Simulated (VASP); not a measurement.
Input of a VASP 6.6.1 run:

INCAR

```
  PREC = Accurate
  ENCUT = 1340
  EDIFF = 1E-6
  ISMEAR = -1
  SIGMA = 0.05
  LREAL = F
  LASPH = T
  NELM = 120
  ALGO = Normal
  ISIF = 2
  LWAVE = F
  LCHARG = F
  GGA = PS
  NBANDS = 28
  GGA_COMPAT = F
```

KPOINTS

```
regular mesh
0
Gamma
  6 6 6
```

File POSCAR:

```
BaZrO3
1.0
    4.1913400000      0.0000000000      0.0000000000
    0.0000000000      4.1913400000      0.0000000000
    0.0000000000      0.0000000000      4.1913400000
Ba Zr O
1 1 3
Direct
    0.0000000000      0.0000000000      0.0000000000
    0.5000000000      0.5000000000      0.5000000000
    0.5000000000      0.5000000000      0.0000000000
    0.5000000000      0.0000000000      0.5000000000
    0.0000000000      0.5000000000      0.5000000000
```

Potentials or basis: VASP PAW PBE potentials, release 64 (Ba_sv, Zr_sv, O_h).

The run is started by

```console
$ cat potpaw_PBE.64/Ba_sv/POTCAR potpaw_PBE.64/Zr_sv/POTCAR potpaw_PBE.64/O_h/POTCAR > POTCAR
$ mpirun -np 1 vasp_std > vasp.out
```

Question: Estimate the pressure.

Answer: -0.2 GPa.

Question: Estimate the band gap on the k mesh.

Answer: 3.11 eV (least direct gap 3.33 eV).

Caveat: the PAW data sets were made with another functional, which shifts forces and pressure a little; spin-orbit coupling is left out, which moves the levels of the heavy elements. A k mesh can miss the band edges.

The PBEsol single point behind this (5 atoms in its input) took 93 s on one MPI rank of AMD EPYC 9R45 (Zen 5). The host was shared with other jobs.
